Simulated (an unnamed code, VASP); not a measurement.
**Zn3CdO in VASP and in the unnamed code**

```
Zn Cd O
1.0
     2.48213   -5.03494    0.00000
     2.48213    5.03494    0.00000
     0.00000    0.00000    3.74330
Zn Cd O
3 1 1
Direct
  0.00000 0.50000 0.50000
  0.50000 0.00000 0.50000
  0.50000 0.50000 0.50000
  0.00000 0.00000 0.00000
  0.50000 0.50000 0.00000
```

Alike in both runs: task relaxation of cell and atoms; functional PBE; k mesh 8 × 8 × 10; occupations gaussian, width 0.1 eV; no spin polarisation.

|  | VASP | unnamed code |
| --- | --- | --- |
| version | VASP 6.6.1 | unnamed code |
| potentials or method | VASP PAW PBE potentials, release 64 (Zn, Cd, O) | scalar-relativistic, plane waves, PAW |
| plane-wave cutoff (eV) | 600 | 420 |
| valence electrons in the cell | 54 | 62 |

The unnamed code gave:

| Quantity | Value |
| --- | --- |
| gap on the k mesh at the Fermi level, each at its own relaxed structure (eV) | none |
| relaxed volume (Å³/atom) | 18.42 |
| relaxed length of the cell vector where the two differ most in proportion (Å) | 3.792 |

Task: Estimate VASP's values.

Result: gap on the k mesh at the Fermi level, each at its own relaxed structure (eV): none; relaxed volume (Å³/atom): 18.47; relaxed length of the cell vector where the two differ most in proportion (Å): 3.820.

A gap of «none» marks a metal or a gap that the smearing closes. VASP's potentials hold 54 valence electrons a cell and the unnamed code's 62, so a difference there can come from the potentials and not from the codes.

Cost of the runs:

|  | VASP | unnamed code |
| --- | --- | --- |
| wall time | not given | 203 s |
| run on | 1 core | 1 thread |
| processor | virtual AMD Turin | Intel Xeon at 2.7 GHz |
| launch command | `mpirun -np 1 vasp_std > vasp.out` | `dft run input.yaml --threads 1 --pin off --max-ram 2560MiB --backend cpu --events-out ev --progress --plain --runs-dir out` |

Each run was timed once on a host shared with other jobs, which can slow it. The unnamed code's time covers its whole relaxation, of 8 steps. The unnamed code was a development build.
